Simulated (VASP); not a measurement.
Set up this calculation in VASP 6.6.1, as the native input.

```yaml
Task: single point
Functional: LDA
Potentials_or_basis: VASP PAW LDA potentials, release 64 (Tc_pv, Ta_pv)
Cutoff: 520 eV
k_mesh: 6 × 6 × 6
Occupations: fermi-dirac, width 0.1 eV
Spin: no spin polarisation
Dipole_correction: no
Further_INCAR_settings: ALGO = Normal; EDIFF = 1e-07; NBANDS = 31
```

The structure of Ta3Tc lies in POSCAR:

```
Ta3Tc
1.0
    4.0611764675      0.0000000000      0.0000000000
    0.0000000000      4.0611764675      0.0000000000
    0.0000000000      0.0000000000      4.0611764675
Tc Ta
1 3
Direct
    0.0000000000      0.0000000000      0.0000000000
    0.0000000000      0.5000000000      0.5000000000
    0.5000000000      0.0000000000      0.5000000000
    0.5000000000      0.5000000000      0.0000000000
```

These files were run (other wordings do the same):

INCAR

```
ALGO = Normal
EDIFF = 1E-7
ENCUT = 520
GGA = CA
ISIF = 2
ISMEAR = -1
LASPH = True
LCHARG = False
LREAL = False
LWAVE = False
NBANDS = 31
NELM = 100
PREC = Accurate
SIGMA = 0.1
```

KPOINTS

```
k-points
0
Gamma
  6 6 6
```

Potentials or basis: VASP PAW LDA potentials, release 64 (Tc_pv, Ta_pv).

Command:

```bash
$ cat potpaw_LDA.64/Tc_pv/POTCAR potpaw_LDA.64/Ta_pv/POTCAR > POTCAR
$ mpirun -np 1 vasp_std > vasp.out
```

It gave:

```
Pressure               : 0.7 GPa
Band gap on the k mesh : zero (bands 23 and 24 overlap by 3.53 eV)
```

Caveat: spin-orbit coupling is left out, which moves the levels of the heavy elements.

Wall time 21 s on 1 thread of Intel(R) Xeon(R) 6975P-C (Granite Rapids), on a shared host, peak memory 0.17 GiB.
